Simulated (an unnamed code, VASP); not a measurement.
**Cd: VASP beside the unnamed code**

```
Cd
1.0
     3.09307    0.00000    0.00000
    -1.54653    2.67868    0.00000
     0.00000    0.00000   10.43074
Cd
4
Direct
  0.68274 0.33257 0.74883
  0.01517 0.01453 0.49761
  0.31728 0.66692 0.24821
  0.98562 0.97746 0.99753
```

Change from the starting cell: atoms moved at random, drawn with an rms of 0.05 Å.

Alike in both runs: task single point; functional PBE; k mesh 10 × 10 × 3; occupations fermi-dirac, width 0.05 eV; no spin polarisation.

|  | VASP | unnamed code |
| --- | --- | --- |
| version | VASP 6.6.1 | unnamed code |
| potentials or method | VASP PAW PBE potentials, release 64 (Cd) | unnamed-code PAW |
| plane-wave cutoff (eV) | 520 | 420 |
| valence electrons in the cell | 48 | 80 |

|  | VASP | unnamed code | unnamed code less VASP |
| --- | --- | --- | --- |
| gap on the k mesh at the Fermi level (eV) | none | none | - |
| pressure (GPa) | 3.0 | 2.7 | -0.31 |
| traceless stress, the component that is largest in VASP (GPa) | 0.21 | 0.21 | +0.006 |
| rms of the force components (eV/Å) | 0.023 | 0.022 | -0.0005 |

Atom by atom the forces differ by 0.001 eV/Å (rms over components). A gap of «none» marks a metal or a gap that the smearing closes. VASP's potentials hold 48 valence electrons a cell and the unnamed code's 80, so a difference there can come from the potentials and not from the codes.

Run times:

|  | VASP | unnamed code |
| --- | --- | --- |
| wall time | not given | 25 s |
| run on | 1 core | 2 threads |
| processor | Intel Xeon 8259CL | Arm Neoverse V2 |
| launch command | `mpirun -np 1 vasp_std > vasp.out` | `dft run input.yaml --threads 2 --pin off --max-ram 5120MiB --backend cpu --events-out ev --progress --plain --runs-dir out` |

Each run was timed once on a host shared with other jobs, which can slow it. A time includes anything else that the run computed. The unnamed code was a development build.
